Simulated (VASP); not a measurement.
SrZrO2:

```xyz
8
Lattice="3.5800 -4.9633 0.0000 3.5800 4.9633 0.0000 0.0000 0.0000 3.3335" Properties=species:S:1:pos:R:3 pbc="T T T"
Sr    1.7900    2.4817    0.0000
Sr    1.7900   -2.4817    0.0000
Zr    3.5800    0.0000    1.6667
Zr    0.0000    0.0000    1.6667
O     3.5800   -2.9713    1.6667
O     4.8631    0.0000    0.0000
O     2.2968    0.0000    0.0000
O     3.5800    2.9713    1.6667
```

The cell was generated, and may not be a known phase.

```yaml
Program: VASP 6.6.1
Task: relaxation of cell and atoms
Functional: PBE
Potentials_or_basis: VASP PAW PBE potentials, release 64 (Sr_sv, Zr_sv, O)
Cutoff: 600 eV
k_mesh: 2 × 2 × 4
Occupations: gaussian, width 0.15 eV
Spin: no spin polarisation
```

At the start: pressure 13.4 GPa; volume 14.81 Å³/atom.

**Question.** How do energy, volume and symmetry change on relaxing?

**Answer.** Over 24 steps the energy falls by 319.1 meV/atom and the volume is 16.08 Å³/atom (+8.6 %); space group Cmmm (No. 65, to 0.1 Å) before and after.

Step by step:
| step | energy change (eV) | largest force (eV/Å) | pressure (GPa) | volume (Å³) |
| --- | --- | --- | --- | --- |
| 1 | 0.0000 | 1.7772 | 13.44 | 118.46 |
| 2 | -0.2087 | 1.3274 | -9.30 | 140.97 |
| 3 | -0.5984 | 0.5229 | -1.13 | 129.99 |
| 4 | -0.5985 | 0.4994 | -0.91 | 129.75 |
| 5 | -0.7054 | 0.6175 | -0.67 | 129.05 |
| 6 | -0.9963 | 0.9219 | 0.65 | 126.69 |
| 7 | -1.1433 | 1.0428 | 5.60 | 120.79 |
| 8 | -1.2158 | 1.0295 | 3.40 | 123.00 |
| 9 | -1.2105 | 1.0662 | 4.14 | 122.18 |
| 10 | -1.2362 | 1.0450 | 4.11 | 122.19 |
| 11 | -1.3030 | 0.9656 | 4.09 | 122.21 |
| 12 | -1.3840 | 0.8409 | 4.31 | 122.18 |
| 13 | -1.2581 | 0.5775 | 5.70 | 121.88 |
| 14 | -1.3935 | 0.7533 | 4.58 | 122.14 |
| 15 | -1.4929 | 0.7576 | 3.94 | 122.79 |
| 16 | -1.7612 | 0.7846 | 2.11 | 124.73 |
| 17 | -2.1617 | 0.8437 | -1.13 | 128.55 |
| 18 | -2.3705 | 0.5683 | -6.34 | 135.93 |
| 19 | -2.3901 | 0.6580 | -5.03 | 133.91 |
| 20 | -2.5104 | 0.3516 | -2.56 | 131.17 |
| 21 | -2.5462 | 0.2318 | -0.32 | 128.96 |
| 22 | -2.5465 | 0.2355 | -0.07 | 128.73 |
| 23 | -2.5489 | 0.1905 | -0.06 | 128.71 |
| 24 | -2.5526 | 0.0589 | 0.01 | 128.64 |

Final structure:
```xyz
8
Lattice="3.2412 -6.1394 0.0000 3.2412 6.1394 0.0000 0.0000 0.0000 3.2323" Properties=species:S:1:pos:R:3 pbc="T T T"
Sr    1.6206    3.0697    0.0000
Sr    1.6206   -3.0697    0.0000
Zr    3.2412    0.0000    1.6161
Zr    0.0000    0.0000    1.6161
O     3.2412   -4.0767    1.6161
O     4.8440    0.0000    0.0000
O     1.6384    0.0000    0.0000
O     3.2412    4.0767    1.6161
```

Caveat: the k points lie up to 0.55 Å⁻¹ apart in the final cell, too coarse for converged energies and pressures of a metal; the relaxation stopped at a loose force limit of 0.08 eV/Å, so its end isn't a converged minimum.

Time and hardware: the PBE cell relaxation behind this (8 atoms in its input) needed 37 min of wall time on one MPI rank of Intel Xeon 8259CL. Launch command: `mpirun -np 1 vasp_std > vasp.out`. The host was shared with other jobs, which can slow a run.
